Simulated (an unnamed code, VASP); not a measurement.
# BaZnSbF: VASP beside the unnamed code

Contents of INCAR:

```
PREC = Accurate
ENCUT = 520
EDIFF = 1E-6
ISMEAR = 0
SIGMA = 0.1
LREAL = False
LASPH = True
NELM = 80
ALGO = Normal
ISIF = 2
LWAVE = False
LCHARG = False
GGA = PE
NBANDS = 44
```

Contents of KPOINTS:

```
Automatic mesh
0
Gamma
  8 8 4
```

Contents of POSCAR:

```
BaZnSbF
1.0
    4.3756361145      0.0000000000      0.0000000000
    0.0000000000      4.3756361145      0.0000000000
    0.0000000000      0.0000000000      9.0539994017
Ba Zn Sb F
2 2 2 2
Direct
    0.0000000000      0.5000000000      0.3302755428
    0.5000000000      0.0000000000      0.6697244572
    0.5000000000      0.5000000000      0.0000000000
    0.0000000000      0.0000000000      0.0000000000
    0.5000000000      0.0000000000      0.1432296288
    0.0000000000      0.5000000000      0.8567703712
    0.5000000000      0.5000000000      0.5000000000
    0.0000000000      0.0000000000      0.5000000000
```

Input for the unnamed code:

```yaml
crystal:
  lattice:
    - [4.3756361145, 0.0, 0.0]
    - [0.0, 4.3756361145, 0.0]
    - [0.0, 0.0, 9.0539994017]
  atoms:
    - { symbol: Ba, position: [0.0, 0.5, 0.3302755428] }
    - { symbol: Ba, position: [0.5, 0.0, 0.6697244572] }
    - { symbol: Zn, position: [0.5, 0.5, 0.0] }
    - { symbol: Zn, position: [0.0, 0.0, 0.0] }
    - { symbol: Sb, position: [0.5, 0.0, 0.1432296288] }
    - { symbol: Sb, position: [0.0, 0.5, 0.8567703712] }
    - { symbol: F, position: [0.5, 0.5, 0.5] }
    - { symbol: F, position: [0.0, 0.0, 0.5] }
basis:
  ecutwfc: 420
kpoints:
  mp_grid: { grid: [8, 8, 4] }
hamiltonian:
  xc: pbe
scf:
  occupations: { method: gaussian, width: 0.1 }
output:
  forces: true
  stress: true
  eigenvalues: true
```

Alike in both runs: task single point; functional PBE; k mesh 8 × 8 × 4; occupations gaussian, width 0.1 eV; no spin polarisation.

```csv
,VASP,unnamed code
version,VASP 6.6.1,unnamed code
potentials or method,"VASP PAW PBE potentials, release 64 (Ba_sv, Zn, Sb, F)","scalar-relativistic, plane waves, PAW"
plane-wave cutoff (eV),520,420
valence electrons in the cell,68,88
```

|  | VASP | unnamed code | unnamed code less VASP |
| --- | --- | --- | --- |
| gap on the k mesh at the Fermi level (eV) | none | none | - |
| pressure (GPa) | 11.1 | 10.2 | -0.88 |
| traceless stress, the component that is largest in VASP (GPa) | -0.80 | -0.73 | +0.064 |
| rms of the force components (eV/Å) | 0.757 | 0.765 | +0.0076 |

Atom by atom the forces differ by 0.026 eV/Å (rms over components). A gap of «none» marks a metal or a gap that the smearing closes. VASP's potentials hold 68 valence electrons a cell and the unnamed code's 88, so a difference there can come from the potentials and not from the codes.

Neither program's run includes spin-orbit coupling.

Run times:

|  | VASP | unnamed code |
| --- | --- | --- |
| wall time | not given | 45 s |
| run on | 1 core | 1 thread |
| processor | Intel Xeon Platinum 8259CL (Skylake/Cascade Lake) | Intel Xeon at 2.7 GHz |
| launch command | `mpirun -np 1 vasp_std > vasp.out` | `dft run input.yaml --threads 1 --pin off --max-ram 2560MiB --backend cpu --events-out ev --progress --plain --runs-dir out` |

Each time is that of a single run on a host shared with other jobs, which can slow it. A run may also have computed things that aren't shown. The unnamed code was a development build. These times show the scale of the cost.
